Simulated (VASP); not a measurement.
# CdS (P6_3mc) in VASP: elastic constants with PBE

Aim: the elastic constants of CdS with PBE.

All numbers are computed with VASP 6.6.1; they aren't measurements. Logs are shortened: lines on timing, memory, paths and dates and some standing lists are left out, and cuts for length are marked.

## 1. The cell of the first run

Symmetry: P6_3mc, No. 186, hexagonal system. Conventional cell: a = 4.150 Å, b = 4.150 Å, c = 6.737 Å, α = 90.00°, β = 90.00°, γ = 120.00°. Cd (site symmetry 3m) has 4 S at 2.53 to 2.54 Å within 3.3 Å. Within 3.3 Å of S (site symmetry 3m) lie 4 Cd at 2.53 to 2.54 Å.

## 2. Elastic constants, PBE

Input file INCAR:

```
SYSTEM = CdS
PREC     = Accurate       ! precision mode
ENCUT    = 500            ! plane-wave cutoff, eV
EDIFF    = 1E-8           ! SCF threshold, eV
ISMEAR   = 0              ! smearing method
SIGMA    = 0.01           ! smearing width, eV
LREAL    = .FALSE.        ! projectors in reciprocal space
LASPH    = .TRUE.         ! aspherical terms in the spheres
NELM     = 120            ! most SCF steps
ALGO     = Normal         ! electronic algorithm
ISIF     = 3              ! what is computed and relaxed
LWAVE    = .FALSE.        ! write WAVECAR
LCHARG   = .FALSE.        ! write CHGCAR
GGA      = PE             ! functional
IBRION   = 6              ! ionic algorithm
NFREE    = 2            
POTIM    = 0.015          ! step
NSW      = 1              ! ionic steps
GGA_COMPAT= .FALSE.
```

Input file KPOINTS:

```
Automatic mesh
0
G
  6 6 4
  0 0 0
```

Input file POSCAR:

```
CdS
1.0
    4.1500000000      0.0000000000      0.0000000000
   -2.0750000000      3.5940054257      0.0000000000
    0.0000000000      0.0000000000      6.7370000000
Cd S
2 2
Direct
    0.6666666667      0.3333333333      0.5000000000
    0.3333333333      0.6666666667      0.0000000000
    0.6666666667      0.3333333333      0.8750000000
    0.3333333333      0.6666666667      0.3750000000
```

Potentials or basis: VASP PAW PBE potentials, release 64 (Cd, S).

On the command line:

```bash
cat potpaw_PBE.64/Cd/POTCAR potpaw_PBE.64/S/POTCAR > POTCAR
mpirun -np 1 vasp_std > vasp.out
```

OUTCAR:

```text
SYSTEM = CdS
   PREC = Accurate
   ENCUT = 500
   EDIFF = 1E-8
   ISMEAR = 0
   LREAL = .FALSE.
   LASPH = .TRUE.
   NELM = 120
   ISIF = 3
   GGA = PE
   IBRION = 6
   NFREE = 2
   POTIM = 0.015
   NSW = 1

 ion  position               nearest neighbor table
   1  0.667  0.333  0.500-   3 2.53   4 2.54   4 2.54   4 2.54
   2  0.333  0.667  0.000-   4 2.53   3 2.54   3 2.54   3 2.54
   3  0.667  0.333  0.875-   1 2.53   2 2.54   2 2.54   2 2.54
   4  0.333  0.667  0.375-   2 2.53   1 2.54   1 2.54   1 2.54

  LATTYP: Found a hexagonal cell.
 ALAT       =     4.1500000000
 C/A-ratio  =     1.6233734940

  Lattice vectors:

 A1 = (   4.1500000000,   0.0000000000,   0.0000000000)
 A2 = (  -2.0750000000,   3.5940054257,   0.0000000000)
 A3 = (   0.0000000000,   0.0000000000,   6.7370000000)

Analysis of symmetry for initial positions (statically):
=====================================================================
 Subroutine PRICEL returns:
 Original cell was already a primitive cell.

 Routine SETGRP: Setting up the symmetry group for a
 hexagonal supercell.

 Subroutine GETGRP returns: Found 12 space group operations
 (whereof  6 operations were pure point group operations)
 out of a pool of 24 trial point group operations.

The static configuration has the point symmetry C_3v.
 The point group associated with its full space group is C_6v.

Analysis of symmetry for dynamics (positions and initial velocities):
=====================================================================
 Subroutine PRICEL returns:
 Original cell was already a primitive cell.

 Routine SETGRP: Setting up the symmetry group for a
 hexagonal supercell.

 Subroutine GETGRP returns: Found 12 space group operations
 (whereof  6 operations were pure point group operations)
 out of a pool of 24 trial point group operations.

The dynamic configuration has the point symmetry C_3v.
 The point group associated with its full space group is C_6v.

 Subroutine INISYM returns: Found 12 space group operations
 (whereof  6 operations are pure point group operations),
 and found     1 'primitive' translations

----------------------------------------------------------------------------------------

                                     Primitive cell

  volume of cell :     100.4832

  direct lattice vectors                    reciprocal lattice vectors
     4.150000000  0.000000000  0.000000000     0.240963855  0.139120547  0.000000000
    -2.075000000  3.594005426  0.000000000     0.000000000  0.278241094  0.000000000
     0.000000000  0.000000000  6.737000000     0.000000000  0.000000000  0.148434021

  length of vectors
     4.150000000  4.150000000  6.737000000     0.278241094  0.278241094  0.148434021

  position of ions in fractional coordinates (direct lattice)
     0.666666667  0.333333333  0.500000000
     0.333333333  0.666666667  0.000000000
     0.666666667  0.333333333  0.875000000
     0.333333333  0.666666667  0.375000000

  ion indices of the primitive-cell ions
   primitive index   ion index
                 1           1
                 2           2
                 3           3
                 4           4

----------------------------------------------------------------------------------------

 KPOINTS: Automatic mesh

Automatic generation of k-mesh.
 Grid dimensions read from file:
 generate k-points for:    6    6    4

 Generating k-lattice:

  Cartesian coordinates                     Fractional coordinates (reciprocal lattice)
     0.040160643  0.023186758  0.000000000     0.166666667  0.000000000  0.000000000
     0.000000000  0.046373516  0.000000000     0.000000000  0.166666667  0.000000000
[... 54 lines left out ...]
   EDIFF  = 0.1E-07   stopping-criterion for ELM
   LREAL  =      F    real-space projection
   EDIFFG = 0.1E-06   stopping-criterion for IOM
   NSW    =     85    number of steps for IOM
   IBRION =      6    ionic relax: 0-MD 1-quasi-New 2-CG
   NFREE  =      2    steps in history (QN), initial steepest desc. (CG)
   ISIF   =      3    stress and relaxation
   ISYM   =      2    0-nonsym 1-usesym 2-fastsym
   POTIM  = 0.0150    time-step for ionic-motion
   TEBEG  =    0.0;   TEEND  =   0.0 temperature during run
   PSTRESS=    0.0 pullay stress
   NELECT =      36.0000    total number of electrons
   NUPDOWN=      -1.0000    fix difference up-down
   EMIN   =  10.00;   EMAX   =-10.00  energy-range for DOS
   EFERMI =   0.00;   METHOD = LEGACY
   ISMEAR =     0;   SIGMA  =   0.01  broadening in eV -4-tet -1-fermi 0-gaus
   EFERMI_NEDOS =   21; number of points for ismear=-14 and -15
   IALGO  =     38    algorithm
   IMIX   =      4    mixing-type and parameters
     AMIX     =   0.40;   BMIX     =  1.00
     AMIX_MAG =   1.60;   BMIX_MAG =  1.00
  volume/ion in A,a.u.               =      25.12       169.52
  Fermi-wavevector in a.u.,A,eV,Ry     =   1.162727  2.197236 18.394190  1.351935
  Thomas-Fermi vector in A             =   2.299285
   LORBIT       =      0    0 simple, 1 ext, 2 COOP (PROOUT), +10 PAW based schemes
   GGA     = PE    functional components
   LHFCALC =     F    Hartree Fock is set to
   AEXX    =    0.0000 exact exchange contribution
   IVDW    =     0    specifies the selected vdW correction
   LEPSILON=     F    determine dielectric tensor
   LRPA    =     F    only Hartree local field effects (RPA)
 finite differences with symmetry
 non-spin polarized calculation
 Gauss-broadening in eV      SIGMA  =   0.01
  energy-cutoff  :      500.00
  volume of cell :      100.48
 maximum number of plane-waves:      2566
   NGX = 15   NGY = 15   NGZ = 25

--------------------------------------- Ionic step        1  -------------------------------------------

 number of electron      35.9999973 magnetization

 Free energy of the ion-electron system (eV)
  ---------------------------------------------------
  ext. energy  EPLUGINS =         0.00000000
  ---------------------------------------------------
  free energy    TOTEN  =       -12.26545494 eV

  energy without entropy =      -12.26545494  energy(sigma->0) =      -12.26545494

------------------------ aborting loop because EDIFF is reached ----------------------------------------

  FORCE on cell =-STRESS in cart. coord.  units (eV):
  Direction    XX          YY          ZZ          XY          YZ          ZX
  --------------------------------------------------------------------------------------
  -------------------------------------------------------------------------------------
  Total        1.3778573      1.3778573      1.7834066      0.0000000     -0.0000000     -0.0000000
  in kB       21.9695651     21.9695651     28.4359398      0.0000000     -0.0000000     -0.0000000
  external PRESSURE =      24.1250233 kB  Pullay stress =       0.0000000 kB
[... 95 lines left out ...]
  FREE ENERGIE OF THE ION-ELECTRON SYSTEM (eV)
  ---------------------------------------------------
  free  energy   TOTEN  =       -12.2360567903 eV

  energy  without entropy=      -12.2360567903  energy(sigma->0) =      -12.23605679

[... ionic steps 4 to 18 ...]

--------------------------------------- Ionic step       19  -------------------------------------------

 number of electron      35.9999974 magnetization

------------------------ aborting loop because EDIFF is reached ----------------------------------------
[... 71 lines left out ...]
--------------------------------------- Ionic step       21  -------------------------------------------

 number of electron      35.9999973 magnetization

 Free energy of the ion-electron system (eV)
  ---------------------------------------------------
  ext. energy  EPLUGINS =         0.00000000
  ---------------------------------------------------
  free energy    TOTEN  =       -12.26353258 eV

  energy without entropy =      -12.26353258  energy(sigma->0) =      -12.26353258

 E-fermi :   1.2837     XC(G=0):  -9.0849

 val. band max:        1.2078218935   @ k =   0.0000   0.0000   0.0000
 cond. band min:       2.4039406341   @ k =   0.0000   0.0000   0.0000
 fundamental gap:      1.1961187406
 Fermi energy:         1.2837340812

 k-point     1 :       0.0000    0.0000    0.0000
  band No.  band energies     occupation
      1     -11.0906      2.00000
      2     -10.6643      2.00000
      3      -6.4739      2.00000
      4      -6.4428      2.00000
      5      -6.4428      2.00000
      6      -6.3553      2.00000
[... 620 lines left out ...]
  FREE ENERGIE OF THE ION-ELECTRON SYSTEM (eV)
  ---------------------------------------------------
  free  energy   TOTEN  =       -12.2635325768 eV

  energy  without entropy=      -12.2635325768  energy(sigma->0) =      -12.26353258

 INTERNAL STRAIN TENSORS FROM STRAINED CELLS
 ============================================

 INTERNAL STRAIN TENSOR FOR ION    1 for displacements in x,y,z  (eV/Angst):
          X           Y           Z          XY          YZ          ZX
  --------------------------------------------------------------------------------
  x    -0.00000     0.00000     0.00000     5.49835     0.00000    -4.05311
  y     5.51055    -5.51795     0.00000     0.00004    -3.98352     0.00002
  z    -3.95339    -3.95867     8.53312     0.00024    -0.00098    -0.00003

 INTERNAL STRAIN TENSORS FROM DISPLACED ATOMS
 ============================================

 INTERNAL STRAIN TENSOR FOR ION    1 for displacements in x,y,z  (eV/Angst):
          X           Y           Z          XY          YZ          ZX
  --------------------------------------------------------------------------------
  x     0.00000    -0.00000     0.00000     5.48530     0.00000    -4.06593
  y     5.48530    -5.48530     0.00000    -0.00000    -4.06593     0.00000
  z    -3.93624    -3.93624     8.43026     0.00000     0.00000     0.00000

 INTERNAL STRAIN TENSOR FOR ION    4 for displacements in x,y,z  (eV/Angst):
          X           Y           Z          XY          YZ          ZX
  --------------------------------------------------------------------------------
  x     0.00000    -0.00000     0.00000    -6.78224     0.00000     4.05149
  y    -6.78224     6.78224     0.00000     0.00000     4.05149     0.00000
  z     3.93413     3.93413    -8.41458     0.00000     0.00000     0.00000

 Eigenvectors and eigenvalues of the dynamical matrix
 ----------------------------------------------------

   1 f  =    9.087984 THz    57.101490 2PiTHz  303.142529 cm-1    37.584867 meV
             X         Y         Z           dx          dy          dz
      2.075000  1.198002  3.368500    -0.000000    0.000000    0.134151
     -0.000000  2.396004  0.000000     0.000000   -0.000000   -0.134151
      2.075000  1.198002  5.894875    -0.000000    0.000000   -0.694265
     -0.000000  2.396004  2.526375     0.000000   -0.000000    0.694265
[... 71 lines left out ...]
  12 f/i=    0.008157 THz     0.051250 2PiTHz    0.272079 cm-1     0.033733 meV
             X         Y         Z           dx          dy          dz
      2.075000  1.198002  3.368500     0.000000    0.000000   -0.624102
     -0.000000  2.396004  0.000000     0.000000    0.000000   -0.624102
      2.075000  1.198002  5.894875     0.000000    0.000000   -0.332410
     -0.000000  2.396004  2.526375     0.000000    0.000000   -0.332410

--------------------------------------------------------------------------------------------------------

 ELASTIC MODULI CONTR FROM IONIC RELAXATION (kBar)
 Direction    XX          YY          ZZ          XY          YZ          ZX
 --------------------------------------------------------------------------------
 XX        -340.7630    148.9207    205.2985     -0.0000      0.0000      0.0000
 YY         148.9207   -340.7630    205.2985      0.0000      0.0000      0.0000
 ZZ         205.2985    205.2985   -439.3971      0.0000     -0.0000     -0.0000
 XY          -0.0000      0.0000      0.0000   -244.8419     -0.0000      0.0000
 YZ           0.0000     -0.0000     -0.0000     -0.0000   -105.1524      0.0000
 ZX           0.0000      0.0000     -0.0000     -0.0000      0.0000   -105.1524
 --------------------------------------------------------------------------------

 TOTAL ELASTIC MODULI (kBar)
 Direction    XX          YY          ZZ          XY          YZ          ZX
 --------------------------------------------------------------------------------
 XX         836.5196    539.9160    468.1594     -0.0000      0.0000      0.0000
 YY         539.9160    836.5196    468.1594      0.0000      0.0000      0.0000
 ZZ         468.1594    468.1594    948.8920      0.0000     -0.0000     -0.0000
 XY          -0.0000      0.0000      0.0000    148.3018     -0.0000      0.0000
 YZ           0.0000     -0.0000     -0.0000     -0.0000    133.3850      0.0000
 ZX           0.0000      0.0000     -0.0000     -0.0000      0.0000    133.3850
 --------------------------------------------------------------------------------
```

Wall time 29 min (1 thread of Oxide Virtual Turin-like, shared host); peak memory 0.34 GiB.

Results:

| Item | Value |
| --- | --- |
| Voigt bulk modulus | 64 GPa |
| Highest phonon frequency at Γ, LO-TO splitting left out | 303 cm⁻¹ |

Phonon frequencies in cm⁻¹ (negative: imaginary):
```
              q point                              frequencies
(0.000, 0.000, 0.000)  0 0 0 35 35 135 233 233 237 248 248 303
```

Elastic tensor in Voigt notation (GPa, in the Cartesian axes of the cell as first typed):
```
86 56 49  0  0  0
56 86 49  0  0  0
49 49 98  0  0  0
 0  0  0 13  0  0
 0  0  0  0 13  0
 0  0  0  0  0 15
```

Clamped-ion elastic tensor (GPa):
```
120  41  29   0   0   0
 41 120  29   0   0   0
 29  29 142   0   0   0
  0   0   0  24   0   0
  0   0   0   0  24   0
  0   0   0   0   0  39
```

On the elastic constants: the pressures along x, y and z are 2.2, 2.2 and 2.8 GPa, from OUTCAR's first "in kB" line. VASP's IBRION = 6 tables leave the pressure out of the nine constants of the upper-left block (C11, C12, …, C33). This is a convention, and it matters only for a stressed cell: the moduli and the test of stability need the slopes of stress against strain, which include it. So each of those nine had the mean of the pressures along its two axes added, and the others, such as C44, are unchanged. For a stress that isn't hydrostatic this is approximate, and the constants may still be off by about 0.65 GPa. That makes C11 86 GPa in place of 84, and the Voigt bulk modulus 64 GPa in place of 62. The table in the OUTCAR excerpt is as VASP printed it.

Caveat: the cell is under stress, which shifts elastic constants.
